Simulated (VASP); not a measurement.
# WC (Fm-3m) in VASP: notebook

Aim: see how the results for WC move with the level of theory and the settings. Levels: LDA, PBE. Tasks: single point.

All numbers are computed with VASP 6.6.1; they aren't measurements. Logs are shortened: lines on timing, memory, paths and dates and some standing lists are left out, and cuts for length are marked.

**1. The cell of the first run**

It takes space group Fm-3m (No. 225, cubic). Conventional cell: a = 4.326 Å, b = 4.326 Å, c = 4.326 Å, α = 90.00°, β = 90.00°, γ = 90.00°. W (site symmetry m-3m) has 6 C at 2.16 Å within 2.9 Å. Within 2.9 Å of C (site symmetry m-3m) lie 6 W at 2.16 Å.

**2. Single point, LDA**

Input file INCAR:

```
PREC = Accurate
ENCUT = 1300
EDIFF = 1E-6
ISMEAR = -1
SIGMA = 0.05
LREAL = False
LASPH = True
NELM = 120
ALGO = Normal
ISIF = 2
LWAVE = False
LCHARG = False
NBANDS = 16
GGA_COMPAT = False
```

Input file KPOINTS:

```
Automatic mesh
0
Gamma
  10 10 10
```

Input file POSCAR:

```
WC
1.0
    0.0000000000      2.1630495024      2.1630495024
    2.1630495024      0.0000000000      2.1630495024
    2.1630495024      2.1630495024      0.0000000000
W C
1 1
Direct
    0.0000000000      0.0000000000      0.0000000000
    0.5000000000      0.5000000000      0.5000000000
```

Potentials or basis: VASP PAW LDA potentials, release 64 (W_sv, C_h).

Command:

```sh
> cat potpaw_LDA.64/W_sv/POTCAR potpaw_LDA.64/C_h/POTCAR > POTCAR
> mpirun -np 1 vasp_std > vasp.out
```

OUTCAR:

```text
PREC = Accurate
   ENCUT = 1300
   EDIFF = 1E-6
   ISMEAR = -1
   LREAL = False
   LASPH = True
   NELM = 120
   ISIF = 2

 ion  position               nearest neighbor table
   1  0.000  0.000  0.000-   2 2.16   2 2.16   2 2.16   2 2.16   2 2.16   2 2.16
   2  0.500  0.500  0.500-   1 2.16   1 2.16   1 2.16   1 2.16   1 2.16   1 2.16

  LATTYP: Found a face centered cubic cell.
 ALAT       =     4.3260990048

  Lattice vectors:

 A1 = (   0.0000000000,   2.1630495024,   2.1630495024)
 A2 = (   2.1630495024,   0.0000000000,   2.1630495024)
 A3 = (   2.1630495024,   2.1630495024,   0.0000000000)

Analysis of symmetry for initial positions (statically):
=====================================================================
 Subroutine PRICEL returns:
 Original cell was already a primitive cell.

 Routine SETGRP: Setting up the symmetry group for a
 face centered cubic supercell.

 Subroutine GETGRP returns: Found 48 space group operations
 (whereof 48 operations were pure point group operations)
 out of a pool of 48 trial point group operations.

The static configuration has the point symmetry O_h .

Analysis of symmetry for dynamics (positions and initial velocities):
=====================================================================
 Subroutine PRICEL returns:
 Original cell was already a primitive cell.

 Routine SETGRP: Setting up the symmetry group for a
 face centered cubic supercell.

 Subroutine GETGRP returns: Found 48 space group operations
 (whereof 48 operations were pure point group operations)
 out of a pool of 48 trial point group operations.

The dynamic configuration has the point symmetry O_h .

 Subroutine INISYM returns: Found 48 space group operations
 (whereof 48 operations are pure point group operations),
 and found     1 'primitive' translations

----------------------------------------------------------------------------------------

                                     Primitive cell

  volume of cell :      20.2409

  direct lattice vectors                    reciprocal lattice vectors
     0.000000000  2.163049502  2.163049502    -0.231155135  0.231155135  0.231155135
     2.163049502  0.000000000  2.163049502     0.231155135 -0.231155135  0.231155135
     2.163049502  2.163049502  0.000000000     0.231155135  0.231155135 -0.231155135

  length of vectors
     3.059013942  3.059013942  3.059013942     0.400372438  0.400372438  0.400372438

[... 79 lines left out ...]
   NELM   =    120;   NELMIN=  2; NELMDL= -5     # of ELM steps
   EDIFF  = 0.1E-05   stopping-criterion for ELM
   LREAL  =      F    real-space projection
   EDIFFG = 0.1E-04   stopping-criterion for IOM
   NSW    =      0    number of steps for IOM
   IBRION =     -1    ionic relax: 0-MD 1-quasi-New 2-CG
   NFREE  =      0    steps in history (QN), initial steepest desc. (CG)
   ISIF   =      2    stress and relaxation
   ISYM   =      2    0-nonsym 1-usesym 2-fastsym
   POTIM  = 0.5000    time-step for ionic-motion
   TEBEG  =    0.0;   TEEND  =   0.0 temperature during run
   PSTRESS=    0.0 pullay stress
   NELECT =      18.0000    total number of electrons
   NUPDOWN=      -1.0000    fix difference up-down
   EMIN   =  10.00;   EMAX   =-10.00  energy-range for DOS
   EFERMI =   0.00;   METHOD = LEGACY
   ISMEAR =    -1;   SIGMA  =   0.05  broadening in eV -4-tet -1-fermi 0-gaus
   EFERMI_NEDOS =   21; number of points for ismear=-14 and -15
   IALGO  =     38    algorithm
   IMIX   =      4    mixing-type and parameters
     AMIX     =   0.40;   BMIX     =  1.00
     AMIX_MAG =   1.60;   BMIX_MAG =  1.00
  volume/ion in A,a.u.               =      10.12        68.30
  Fermi-wavevector in a.u.,A,eV,Ry     =   1.574306  2.975007 33.721224  2.478440
  Thomas-Fermi vector in A             =   2.675460
   LORBIT       =      0    0 simple, 1 ext, 2 COOP (PROOUT), +10 PAW based schemes
   GGA     = CA    functional components
   LHFCALC =     F    Hartree Fock is set to
   AEXX    =    0.0000 exact exchange contribution
   IVDW    =     0    specifies the selected vdW correction
   LEPSILON=     F    determine dielectric tensor
   LRPA    =     F    only Hartree local field effects (RPA)
 non-spin polarized calculation
  energy-cutoff  :     1300.00
  volume of cell :       20.24
 maximum number of plane-waves:      2182
   NGX = 17   NGY = 17   NGZ = 17

 number of electron      18.0000000 magnetization

 Free energy of the ion-electron system (eV)
  ---------------------------------------------------
  ext. energy  EPLUGINS =         0.00000000
  ---------------------------------------------------
  free energy    TOTEN  =       -23.83414624 eV

  energy without entropy =      -23.82806287  energy(sigma->0) =      -23.83110456

 E-fermi :  13.2906     XC(G=0): -14.1621

 val. band max:       13.1936325629   @ k =   0.3000   0.2000   0.1000
 cond. band min:      13.3185640115   @ k =  -0.1000   0.1000   0.0000
 fundamental gap:      0.1249314486
 Fermi energy:        13.2905851234

 k-point     1 :       0.0000    0.0000    0.0000
  band No.  band energies     occupation
      1     -61.6881      2.00000
      2     -25.9358      2.00000
      3     -25.9358      2.00000
      4     -25.9358      2.00000
      5      -2.7291      2.00000
      6      10.3320      2.00000
[... 433 lines left out ...]
      3     -26.1458      2.00000
      4     -26.1245      2.00000
      5      -0.2001      2.00000
      6       6.0331      2.00000
[... 8 lines left out ...]
     15      25.3073      0.00000
     16      29.1339      0.00000

 [... further k-points ...]

------------------------ aborting loop because EDIFF is reached ----------------------------------------

  FORCE on cell =-STRESS in cart. coord.  units (eV):
  Direction    XX          YY          ZZ          XY          YZ          ZX
  --------------------------------------------------------------------------------------
  -------------------------------------------------------------------------------------
  Total        0.1494914      0.1494914      0.1494914     -0.0000000     -0.0000000      0.0000000
  in kB       11.8330733     11.8330733     11.8330733     -0.0000000     -0.0000000      0.0000000
  external PRESSURE =      11.8330733 kB  Pullay stress =       0.0000000 kB

 VOLUME and BASIS-vectors are now :
 -----------------------------------------------------------------------------
  energy-cutoff  :     1300.00
  volume of cell :       20.24
      direct lattice vectors                 reciprocal lattice vectors
     0.000000000  2.163049502  2.163049502    -0.231155135  0.231155135  0.231155135
     2.163049502  0.000000000  2.163049502     0.231155135 -0.231155135  0.231155135
     2.163049502  2.163049502  0.000000000     0.231155135  0.231155135 -0.231155135

 POSITION                                       TOTAL-FORCE (eV/Angst)
 -----------------------------------------------------------------------------------
      0.00000      0.00000      0.00000         0.000000      0.000000     -0.000000
      2.16305      2.16305      2.16305         0.000000      0.000000      0.000000
 -----------------------------------------------------------------------------------
    total drift:                               -0.000000      0.000000      0.000000

  FREE ENERGIE OF THE ION-ELECTRON SYSTEM (eV)
  ---------------------------------------------------
  free  energy   TOTEN  =       -23.8341462433 eV

  energy  without entropy=      -23.8280628688  energy(sigma->0) =      -23.83110456
```

stdout:

```text
POSCAR found type information on POSCAR W C
 POSCAR found :  2 types and       2 ions
 scaLAPACK will be used
 LDA part: xc-table for (Slater(with rela. corr.)+CA(PZ))
 , standard interpolation
 POSCAR, INCAR and KPOINTS ok, starting setup
 FFT: planning ... GRIDC
 FFT: planning ... GRID_SOFT
 FFT: planning ... GRID
 WAVECAR not read
 entering main loop
```

It took 48 s on 1 thread of Intel Xeon Platinum 8375C at 2.90GHz (Ice Lake), shared host; peak memory 0.22 GiB.

What came out:

```yaml
Free_energy: -23.8341 eV
Pressure: 1.2 GPa
Band_gap_on_the_k_mesh: zero (bands 9 and 10 overlap by 3.37 eV)
```

Levels at points of the mesh, in eV from the Fermi level:
```tsv
k point	band 6	band 7	band 8	band 9	band 10	band 11	band 12	band 13
(0.00, 0.00, 0.00)	-2.96	-2.96	-2.96	-1.15	-1.15	-1.15	-1.06	-1.06
(0.50, 0.00, 0.00)	-10.14	-6.90	-6.90	1.06	1.06	2.44	5.05	9.15
(0.50, 0.50, 0.00)	-6.13	-5.63	-2.55	-2.55	0.87	2.37	2.37	5.82
```

Caveat: spin-orbit coupling is left out, which moves the levels of the heavy elements.

**3. Single point, PBE, non-collinear spin, zero start, spin-orbit coupling**

This run uses another cell than the first one, of 10.54 Å³/atom.

Input file INCAR:

```
PREC     = Accurate       # precision mode
ENCUT    = 1300           # plane-wave cutoff, eV
EDIFF    = 1E-6           # SCF threshold, eV
ISMEAR   = -1             # smearing method
SIGMA    = 0.05           # smearing width, eV
LREAL    = False          # projectors in reciprocal space
LASPH    = True           # aspherical terms in the spheres
NELM     = 200            # most SCF steps
ALGO     = Normal         # electronic algorithm
ISIF     = 2              # what is computed and relaxed
LWAVE    = False          # write WAVECAR
LCHARG   = False          # write CHGCAR
LNONCOLLINEAR= True           # non-collinear magnetism
MAGMOM   = 0 0 0 0 0 0    # initial moments
LORBIT   = 11             # projections on sites
LSORBIT  = True           # spin-orbit coupling
GGA_COMPAT= False        
LORBMOM  = True         
LMAXMIX  = 4              # l up to which the mixer works
GGA      = PE             # functional
NBANDS   = 30             # bands
```

Input file KPOINTS:

```
Automatic mesh
0
Gamma
  7 7 7
```

Input file POSCAR:

```
WC
1.0
    0.0000000000      2.1926840000      2.1926840000
    2.1926840000      0.0000000000      2.1926840000
    2.1926840000      2.1926840000      0.0000000000
W C
1 1
Direct
    0.0000000000      0.0000000000      0.0000000000
    0.5000000000      0.5000000000      0.5000000000
```

Potentials or basis: VASP PAW PBE potentials, release 64 (W_sv, C_h).

Command:

```sh
> cat potpaw_PBE.64/W_sv/POTCAR potpaw_PBE.64/C_h/POTCAR > POTCAR
> mpirun -np 1 vasp_ncl > vasp.out
```

It took 2.4 min on 1 thread of Intel Xeon Platinum 8259CL at 2.50GHz (Skylake/Cascade Lake), shared host; peak memory 0.4 GiB.

It converged, with:

```
Free energy                                           : -22.3360 eV
Pressure                                              : 0.2 GPa
Net moment                                            : 0.00 μB per cell
Valence electrons inside the program's atomic spheres : W 12.06; C 1.41
```

Moments on the atoms (μB; x, y, z):
```
W   0.00 0.00 0.00
C   0.00 0.00 0.00
```

The gap in the log of VASP goes by the Fermi energy; the results here count the filled bands.